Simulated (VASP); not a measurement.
# BC (C2/m) in VASP: further runs

The runs below take BC through relaxation of cell and atoms, single point, with PBE+D3(BJ).

Everything below comes from runs of VASP 6.6.1. Logs are shortened: lines on timing, memory, paths and dates and some standing lists are left out, and cuts for length are marked.

## 1. The cell of the first run

It takes space group C2/m (No. 12, monoclinic). Conventional cell: a = 4.744 Å, b = 2.761 Å, c = 4.845 Å, α = 90.00°, β = 102.22°, γ = 90.00°. Within 2.1 Å of B (site symmetry m) lie 4 C at 1.57 to 1.87 Å. Within 2.1 Å of C (site symmetry m) lie 4 B at 1.57 to 1.87 Å and 1 C at 1.75 Å.

## 2. Relaxation of cell and atoms, PBE+D3(BJ)

INCAR

```
PREC = Accurate
ENCUT = 600
EDIFF = 1E-7
ISMEAR = 0
SIGMA = 0.1
LREAL = False
LASPH = True
NELM = 120
ALGO = Normal
ISIF = 3
LWAVE = False
LCHARG = False
GGA = PE
IVDW = 12
IBRION = 2
NSW = 90
EDIFFG = -0.04
GGA_COMPAT = False
NELMIN = 4
```

KPOINTS

```
regular mesh
0
Gamma
  8 8 4
```

POSCAR

```
BC
1.0
    2.3721131796     -1.3803694544      0.0000000000
    2.3721131796      1.3803694544      0.0000000000
   -1.0250734288      0.0000000000      4.7350930829
B C
2 2
Direct
    0.7177895013      0.7177895013      0.8201322268
    0.2822104987      0.2822104987      0.1798677732
    0.3895289084      0.3895289084      0.8301663943
    0.6104710916      0.6104710916      0.1698336057
```

Potentials or basis: VASP PAW PBE potentials, release 64 (B, C).

Command:

```sh
$ cat potpaw_PBE.64/B/POTCAR potpaw_PBE.64/C/POTCAR > POTCAR
$ mpirun -np 1 vasp_std > vasp.out
```

OUTCAR:

```text
PREC = Accurate
   ENCUT = 600
   EDIFF = 1E-7
   ISMEAR = 0
   LREAL = False
   LASPH = True
   NELM = 120
   ISIF = 3
   GGA = PE
   IVDW = 12
   IBRION = 2
   NSW = 90
   EDIFFG = -0.04
   NELMIN = 4
 IVDW          = 12

 ion  position               nearest neighbor table
   1  0.718  0.718  0.820-   3 1.57   3 1.60   3 1.60   4 1.87
   2  0.282  0.282  0.180-   4 1.57   4 1.60   4 1.60   3 1.87
   3  0.390  0.390  0.830-   1 1.57   1 1.60   1 1.60   4 1.75   2 1.87
   4  0.610  0.610  0.170-   2 1.57   2 1.60   2 1.60   3 1.75   1 1.87

  LATTYP: Found a base centered monoclinic cell.
 ALAT       =     4.7442263592
 B/A-ratio  =     0.5819155116
 C/A-ratio  =     1.0211947062
 COS(beta)  =    -0.2115831211

  Lattice vectors:

 A1 = (   2.3721131796,  -1.3803694544,   0.0000000000)
 A2 = (   2.3721131796,   1.3803694544,   0.0000000000)
 A3 = (  -1.0250734288,   0.0000000000,   4.7350930829)

Analysis of symmetry for initial positions (statically):
=====================================================================
 Subroutine PRICEL returns:
 Original cell was already a primitive cell.

 Routine SETGRP: Setting up the symmetry group for a
 base centered monoclinic supercell.

 Subroutine GETGRP returns: Found  4 space group operations
 (whereof  4 operations were pure point group operations)
 out of a pool of  4 trial point group operations.

The static configuration has the point symmetry C_2h.

Analysis of symmetry for dynamics (positions and initial velocities):
=====================================================================
 Subroutine PRICEL returns:
 Original cell was already a primitive cell.

 Routine SETGRP: Setting up the symmetry group for a
 base centered monoclinic supercell.

 Subroutine GETGRP returns: Found  4 space group operations
 (whereof  4 operations were pure point group operations)
 out of a pool of  4 trial point group operations.

The dynamic configuration has the point symmetry C_2h.

 Subroutine INISYM returns: Found  4 space group operations
 (whereof  4 operations are pure point group operations),
 and found     1 'primitive' translations

----------------------------------------------------------------------------------------

                                     Primitive cell

  volume of cell :      31.0091

  direct lattice vectors                    reciprocal lattice vectors
     2.372113180 -1.380369454  0.000000000     0.210782523 -0.362221866  0.045631112
     2.372113180  1.380369454  0.000000000     0.210782523  0.362221866  0.045631112
    -1.025073429  0.000000000  4.735093083     0.000000000  0.000000000  0.211189090

  length of vectors
     2.744511025  2.744511025  4.844778843     0.421563934  0.421563934  0.211189090

  position of ions in fractional coordinates (direct lattice)
     0.717789501  0.717789501  0.820132227
     0.282210499  0.282210499  0.179867773
     0.389528908  0.389528908  0.830166394
     0.610471092  0.610471092  0.169833606

  ion indices of the primitive-cell ions
   primitive index   ion index
                 1           1
                 2           2
                 3           3
                 4           4

----------------------------------------------------------------------------------------

 KPOINTS: regular mesh

Automatic generation of k-mesh.
 Grid dimensions read from file:
 generate k-points for:    8    8    4

 Generating k-lattice:

  Cartesian coordinates                     Fractional coordinates (reciprocal lattice)
     0.026347815 -0.045277733  0.005703889     0.125000000  0.000000000  0.000000000
     0.026347815  0.045277733  0.005703889     0.000000000  0.125000000  0.000000000
     0.000000000  0.000000000  0.052797273     0.000000000  0.000000000  0.250000000

  Length of vectors
     0.052695492  0.052695492  0.052797273

  Shift w.r.t. Gamma in fractional coordinates (k-lattice)
     0.000000000  0.000000000  0.000000000

 Subroutine IBZKPT returns following result:
 ===========================================

 Found     78 irreducible k-points:

 Following reciprocal coordinates:
            Coordinates               Weight
  0.000000  0.000000  0.000000      1.000000
  0.125000  0.000000 -0.000000      4.000000
  0.250000  0.000000 -0.000000      4.000000
  0.375000  0.000000 -0.000000      4.000000
  0.500000  0.000000 -0.000000      2.000000
  0.125000  0.125000 -0.000000      2.000000
[... 16 lines left out ...]
  0.125000  0.000000  0.250000      4.000000
  0.250000  0.000000  0.250000      4.000000
 [... further k-points ...]
   k-points           NKPTS =     78   k-points in BZ     NKDIM =     78   number of bands    NBANDS=     11
   number of dos      NEDOS =    301   number of ions     NIONS =      4
   total plane-waves  NPLWV =  23040
   dimension x,y,z NGX =    24 NGY =   24 NGZ =   40
   dimension x,y,z NGXF=    48 NGYF=   48 NGZF=   80
   ions per type =               2   2
   NGX,Y,Z   is equivalent  to a cutoff of  14.54, 14.54, 13.73 a.u.
   NGXF,Y,Z  is equivalent  to a cutoff of  29.08, 29.08, 27.45 a.u.
 SYSTEM =  unknown system
   PREC   = accura    normal or accurate (medium, high low for compatibility)
   ISTART =      0    job   : 0-new  1-cont  2-samecut
   ICHARG =      2    charge: 1-file 2-atom 10-const
   ISPIN  =      1    spin polarized calculation?
   LNONCOLLINEAR =      F non collinear calculations
   LSORBIT =      F    spin-orbit coupling
   LASPH  =      T    aspherical Exc in radial PAW
   ENCUT  =  600.0 eV  44.10 Ry    6.64 a.u.   5.48  5.48  9.68*2*pi/ulx,y,z
   NELM   =    120;   NELMIN=  4; NELMDL= -5     # of ELM steps
   EDIFF  = 0.1E-06   stopping-criterion for ELM
   LREAL  =      F    real-space projection
   EDIFFG = -.4E-01   stopping-criterion for IOM
   NSW    =     90    number of steps for IOM
   IBRION =      2    ionic relax: 0-MD 1-quasi-New 2-CG
   NFREE  =      1    steps in history (QN), initial steepest desc. (CG)
   ISIF   =      3    stress and relaxation
   ISYM   =      2    0-nonsym 1-usesym 2-fastsym
   POTIM  = 0.5000    time-step for ionic-motion
   TEBEG  =    0.0;   TEEND  =   0.0 temperature during run
   PSTRESS=    0.0 pullay stress
   NELECT =      14.0000    total number of electrons
   NUPDOWN=      -1.0000    fix difference up-down
   EMIN   =  10.00;   EMAX   =-10.00  energy-range for DOS
   EFERMI =   0.00;   METHOD = LEGACY
   ISMEAR =     0;   SIGMA  =   0.10  broadening in eV -4-tet -1-fermi 0-gaus
   EFERMI_NEDOS =   21; number of points for ismear=-14 and -15
   IALGO  =     38    algorithm
   IMIX   =      4    mixing-type and parameters
     AMIX     =   0.40;   BMIX     =  1.00
     AMIX_MAG =   1.60;   BMIX_MAG =  1.00
  volume/ion in A,a.u.               =       7.75        52.31
  Fermi-wavevector in a.u.,A,eV,Ry     =   1.255898  2.373303 21.460200  1.577280
  Thomas-Fermi vector in A             =   2.389632
   LORBIT       =      0    0 simple, 1 ext, 2 COOP (PROOUT), +10 PAW based schemes
   GGA     = PE    functional components
   LHFCALC =     F    Hartree Fock is set to
   AEXX    =    0.0000 exact exchange contribution
   IVDW    =    12    specifies the selected vdW correction
   LEPSILON=     F    determine dielectric tensor
   LRPA    =     F    only Hartree local field effects (RPA)
 conjugate gradient relaxation of ions
 non-spin polarized calculation
 Gauss-broadening in eV      SIGMA  =   0.10
  energy-cutoff  :      600.00
  volume of cell :       31.01
 maximum number of plane-waves:      1059
 NGX is ok and might be reduce to    24
   NGX = 11   NGY = 11   NGZ = 19

--------------------------------------- Ionic step        1  -------------------------------------------

 number of electron      14.0000000 magnetization

 Free energy of the ion-electron system (eV)
  ---------------------------------------------------
  ext. energy  EPLUGINS =         0.00000000
  ---------------------------------------------------
  free energy    TOTEN  =       -30.66343709 eV

  energy without entropy =      -30.66263098  energy(sigma->0) =      -30.66303403

------------------------ aborting loop because EDIFF is reached ----------------------------------------

 Edisp (eV)   -0.65120

 E8    (eV) :    -0.2024

  FORCE on cell =-STRESS in cart. coord.  units (eV):
  Direction    XX          YY          ZZ          XY          YZ          ZX
  --------------------------------------------------------------------------------------
  -------------------------------------------------------------------------------------
  Total      -0.14320    -0.12297     0.25724     0.00000     0.00000     0.72490
  in kB      -7.39888    -6.35359    13.29126     0.00000     0.00000    37.45405
  external pressure =       -0.15 kB  Pullay stress =        0.00 kB
[... 103 lines left out ...]
  FREE ENERGIE OF THE ION-ELECTRON SYSTEM (eV)
  ---------------------------------------------------
  free  energy   TOTEN  =       -31.3268654862 eV

  energy  without entropy=      -31.3260579641  energy(sigma->0) =      -31.32646173

[... ionic steps 4 to 20 ...]

--------------------------------------- Ionic step       21  -------------------------------------------

 number of electron      14.0000000 magnetization

------------------------ aborting loop because EDIFF is reached ----------------------------------------

 Edisp (eV)   -0.66489

 E8    (eV) :    -0.2067
[... 73 lines left out ...]
  energy  without entropy=      -31.3441228515  energy(sigma->0) =      -31.34452349

--------------------------------------- Ionic step       23  -------------------------------------------

 number of electron      14.0000000 magnetization

 Free energy of the ion-electron system (eV)
  ---------------------------------------------------
  ext. energy  EPLUGINS =         0.00000000
  ---------------------------------------------------
  free energy    TOTEN  =       -30.67984344 eV

  energy without entropy =      -30.67904363  energy(sigma->0) =      -30.67944353

 E-fermi :   5.2191     XC(G=0): -11.2590

 val. band max:        5.1794772731   @ k =   0.1250   0.1250   0.2500
 cond. band min:       5.4904837528   @ k =   0.5000   0.5000  -0.0000
 fundamental gap:      0.3110064797
 Fermi energy:         5.2191416666

 k-point     1 :       0.0000    0.0000    0.0000
  band No.  band energies     occupation
      1     -12.7727      2.00000
      2      -6.0991      2.00000
      3      -2.1047      2.00000
      4       3.2570      2.00000
      5       3.8797      2.00000
      6       4.1642      2.00000
      7       4.8092      2.00000
      8      11.0951      0.00000
      9      13.5709      0.00000
     10      13.5752      0.00000
     11      13.5892      0.00000
[... 309 lines left out ...]
 k-point    24 :       0.2500    0.0000    0.2500
  band No.  band energies     occupation
      1     -11.4993      2.00000
      2      -5.8905      2.00000
      3      -1.3637      2.00000
      4       0.7555      2.00000
      5       2.3892      2.00000
      6       2.4876      2.00000
      7       3.0509      2.00000
      8       8.9439      0.00000
      9      11.4141      0.00000
     10      13.5370      0.00000
     11      13.8940      0.00000

 [... further k-points ...]

------------------------ aborting loop because EDIFF is reached ----------------------------------------

 Edisp (eV)   -0.66539

 E8    (eV) :    -0.2069

  FORCE on cell =-STRESS in cart. coord.  units (eV):
  Direction    XX          YY          ZZ          XY          YZ          ZX
  --------------------------------------------------------------------------------------
  -------------------------------------------------------------------------------------
  Total      -0.00162     0.04236    -0.01370     0.00000     0.00000     0.03842
  in kB      -0.08540     2.23323    -0.72224     0.00000     0.00000     2.02544
  external pressure =        0.48 kB  Pullay stress =        0.00 kB
[... 19 lines left out ...]
  FREE ENERGIE OF THE ION-ELECTRON SYSTEM (eV)
  ---------------------------------------------------
  free  energy   TOTEN  =       -31.3452379149 eV

  energy  without entropy=      -31.3444381133  energy(sigma->0) =      -31.34483801

 reached required accuracy - stopping structural energy minimisation
```

Wall time 4.4 min (1 thread of Intel Xeon (Emerald Rapids), shared host); peak memory 0.19 GiB.

Results:

```
Free energy                           : -31.3452 eV
Relaxed volume                        : 7.60 Å³/atom
Relaxed cell                          : a = 2.743 Å, b = 2.743 Å, c = 4.932 Å, α = 106.84°, β = 106.84°, γ = 60.37°
Space group after relaxing (to 0.1 Å) : C2/m (No. 12)
Energy gained by relaxing             : 7.6 meV/atom
Ionic steps                           : 23
Pressure after relaxing               : 0.0 GPa
Largest force after relaxing          : 0.028 eV/Å
Band gap on the k mesh                : zero (bands 7 and 8 overlap by 0.65 eV)
Dispersion energy per atom            : -0.166 eV
```

Forces in eV/Å, atoms in the order of the input:
```
B    0.007  0.000 -0.017
B   -0.007  0.000  0.017
C   -0.017  0.000 -0.022
C    0.017  0.000  0.022
```

Stress tensor (GPa, compression positive):
```
-0.01  0.00  0.20
 0.00  0.22  0.00
 0.20  0.00 -0.07
```

Step by step:
```
step  energy change (eV)  largest force (eV/Å)  pressure (GPa)  volume (Å³)
   1              0.0000                0.3646           -0.02        31.01
   2             -0.0108                0.2606            0.35        31.00
   3             -0.0122                0.2124            0.23        31.01
   4             -0.0114                0.2584            0.01        31.05
   5             -0.0134                0.0699            0.11        31.03
   6             -0.0140                0.0406           -0.27        31.05
   7             -0.0141                0.0380           -0.55        31.07
   8             -0.0146                0.0430           -0.18        31.03
   9             -0.0149                0.0654            0.46        30.95
  10             -0.0154                0.0653            0.40        30.95
  11             -0.0166                0.0658            0.24        30.94
  12             -0.0184                0.0703           -0.10        30.92
  13             -0.0196                0.1481           -0.78        30.87
  14             -0.0198                0.1486           -0.77        30.86
  15             -0.0204                0.1506           -0.75        30.84
  16             -0.0217                0.1565           -0.72        30.80
  17             -0.0240                0.1661           -0.64        30.71
  18             -0.0273                0.1915           -0.45        30.51
  19             -0.0191                0.2979           -0.23        30.05
  20             -0.0265                0.2318           -0.23        30.44
  21             -0.0289                0.1546            0.07        30.40
  22             -0.0303                0.0477            0.54        30.34
  23             -0.0306                0.0283            0.05        30.39
```

Final structure:
```
CELL_PARAMETERS angstrom
2.36577 -1.37907 -0.15895
2.36577 1.37907 -0.15895
-1.33760 0.00000 4.74706
ATOMIC_POSITIONS crystal
B 0.68690 0.68690 0.81494
B 0.31310 0.31310 0.18506
C 0.36042 0.36042 0.82683
C 0.63958 0.63958 0.17317
```

(Continued in part 2 of 2.)

The gap in the log of VASP goes by the Fermi energy; the results here count the filled bands.